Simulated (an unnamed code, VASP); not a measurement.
**One calculation of ScAl4As, two programs**

The input INCAR:

```
SYSTEM = ScAl4As
PREC = Accurate ; ENCUT = 520
EDIFF = 1E-6 ; ISMEAR = 0
SIGMA = 0.1 ; LREAL = .False.
LASPH = .True. ; NELM = 80
ALGO = Normal ; ISIF = 2
LWAVE = .False. ; LCHARG = .False.
GGA = PE ; NBANDS = 23
```

File KPOINTS:

```
Automatic mesh
0
Gamma
  4 4 4
  0 0 0
```

Contents of POSCAR:

```
ScAl4As
1.0
    4.1616002900      0.0000000000      0.0000000000
    0.0000000000      4.1616002900      0.0000000000
    0.0000000000      0.0000000000      6.0596107500
Sc Al As
1 4 1
Direct
    0.5000000000      0.5000000000      0.5000000000
    0.0000000000      0.0000000000      0.5000000000
    0.0000000000      0.0000000000      0.7553355700
    0.0000000000      0.0000000000      0.2446644300
    0.5000000000      0.5000000000      0.0000000000
    0.0000000000      0.0000000000      0.0000000000
```

Input for the unnamed code:

```yaml
crystal:
  lattice:
    - [4.16160029, 0.0, 0.0]
    - [0.0, 4.16160029, 0.0]
    - [0.0, 0.0, 6.05961075]
  atoms:
    - { symbol: Sc, position: [0.5, 0.5, 0.5] }
    - { symbol: Al, position: [0.0, 0.0, 0.5] }
    - { symbol: Al, position: [0.0, 0.0, 0.75533557] }
    - { symbol: Al, position: [0.0, 0.0, 0.24466443] }
    - { symbol: Al, position: [0.5, 0.5, 0.0] }
    - { symbol: As, position: [0.0, 0.0, 0.0] }
basis:
  ecutwfc: 420
kpoints:
  mp_grid: { grid: [4, 4, 4] }
hamiltonian:
  xc: pbe
scf:
  occupations: { method: gaussian, width: 0.1 }
  lower_state_search: "off"
output:
  forces: true
  stress: true
  eigenvalues: true
```

Alike in both runs: task single point; functional PBE; k mesh 4 × 4 × 4; occupations gaussian, width 0.1 eV; no spin polarisation.

```csv
,VASP,unnamed code
version,VASP 6.6.1,unnamed code
potentials or method,"VASP PAW PBE potentials, release 64 (Sc_sv, Al, As)","scalar-relativistic, plane waves, PAW"
plane-wave cutoff (eV),520,420
valence electrons in the cell,28,38
```

```tsv
	VASP	unnamed code	unnamed code less VASP
gap on the k mesh at the Fermi level (eV)	none	none	-
rms of the force components (eV/Å)	7.715	7.985	+0.2696
```

Atom by atom the forces differ by 0.270 eV/Å (rms over components). A gap of «none» marks a metal or a gap that the smearing closes. With one functional, cell and mesh, what is left measures potentials, basis and numerics. VASP's potentials hold 28 valence electrons a cell and the unnamed code's 38, so a difference there can come from the potentials and not from the codes.

The k mesh is coarse, so the values compare programs but aren't converged.

Time and hardware:

|  | unnamed code | VASP |
| --- | --- | --- |
| wall time | 8 s | not given |
| run on | 1 thread | 1 core |
| processor | Intel Xeon at 2.5 GHz (Skylake/Cascade Lake) | Intel Xeon 6975P-C (Granite Rapids) |
| launch command | `dft run input.yaml --threads 1 --pin off --max-ram 2560MiB --backend cpu --events-out ev --progress --plain --runs-dir out` | `mpirun -np 1 vasp_std > vasp.out` |

Each run was timed once on a shared host, so it is rough. A run may also have computed things that aren't shown. The unnamed code was a development build.
